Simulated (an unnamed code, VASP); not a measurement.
## One calculation of Te2Mo, two programs

POSCAR

```
Te2Mo
1.0
    3.5194545122      0.0000000000      0.0000000000
   -1.7597272561      3.0479370150      0.0000000000
    0.0000000000      0.0000000000      7.2144528865
Mo Te
1 2
Direct
    0.0000000000      0.0000000000      0.0000000000
    0.3333333333      0.6666666667      0.2534156080
    0.6666666667      0.3333333333      0.7465843920
```

The input INCAR.step1:

```
PREC = Accurate
ENCUT = 520
EDIFF = 1E-5
ISMEAR = -1
SIGMA = 0.02
LREAL = False
LASPH = True
NELM = 100
ALGO = Normal
ISIF = 2
LWAVE = True
LCHARG = False
GGA = PE
NBANDS = 20
```

Contents of INCAR.step2:

```
PREC = Accurate
ENCUT = 520
EDIFF = 1E-7
ISMEAR = -1
SIGMA = 0.02
LREAL = False
LASPH = True
NELM = 100
ALGO = Normal
ISIF = 2
LWAVE = False
LCHARG = False
GGA = PE
LHFCALC = True
HFSCREEN = 0.2079
PRECFOCK = Normal
ISTART = 1
NBANDS = 20
```

The input KPOINTS:

```
Automatic mesh
0
Gamma
  6 6 2
```

Input for the unnamed code:

```yaml
crystal:
  lattice:
    - [3.5194545122, 0.0, 0.0]
    - [-1.7597272561, 3.047937015, 0.0]
    - [0.0, 0.0, 7.2144528865]
  atoms:
    - { symbol: Mo, position: [0.0, 0.0, 0.0] }
    - { symbol: Te, position: [0.3333333333, 0.6666666667, 0.253415608] }
    - { symbol: Te, position: [0.6666666667, 0.3333333333, 0.746584392] }
kpoints:
  mp_grid: { grid: [6, 6, 2] }
hamiltonian:
  xc: hse06
scf:
  occupations: { method: fermi_dirac, width: 0.02 }
  n_extra_bands: 4
output:
  forces: true
  stress: true
  eigenvalues: true
```

Alike in both runs: task single point; functional HSE06; k mesh 6 × 6 × 2; occupations fermi-dirac, width 0.02 eV; no spin polarisation.

|  | VASP | unnamed code |
| --- | --- | --- |
| version | VASP 6.6.1 | unnamed code |
| potentials or method | VASP PAW PBE potentials, release 64 (Mo_sv, Te) | plane waves, PAW |
| plane-wave cutoff (eV) | 520 | 420 |
| valence electrons in the cell | 26 | 46 |

VASP gave:

- pressure (GPa): -2.0
- traceless stress, the component that is largest in VASP (GPa): 1.11
- rms of the force components (eV/Å): 0.118

Task: Estimate the unnamed code's values.

Result: Pressure (GPa): -1.7; traceless stress, the component that is largest in VASP (GPa): 1.08; rms of the force components (eV/Å): 0.113.

Atom by atom the forces differ by 0.005 eV/Å (rms over components). The functional is the same, so the differences come from potentials, cutoffs and numerics. VASP's potentials hold 26 valence electrons a cell and the unnamed code's 46, so a difference there can come from the potentials and not from the codes. The unnamed code's warnings: filled band counts differ across k points, stress exchange threshold loose, stress scf threshold loose.

The k mesh is coarse, so the values compare programs but aren't converged. Spin-orbit coupling is off throughout.

How long it took:

|  | unnamed code | VASP |
| --- | --- | --- |
| wall time | 7.2 s | not given |
| run on | 4 threads | 1 core |
| processor | AMD EPYC 9R45 (Zen 5) | Intel Xeon Platinum 8488C (Sapphire Rapids) |
| launch command | `dft run input.yaml --threads 4 --pin off --max-ram 3686MiB --backend cpu --events-out ev --progress --plain --runs-dir out` | `mpirun -np 1 vasp_std > vasp.out` |

Each time is that of a single run on a shared host, so it is rough. A run may also have computed things that aren't shown. The unnamed code was a development build.
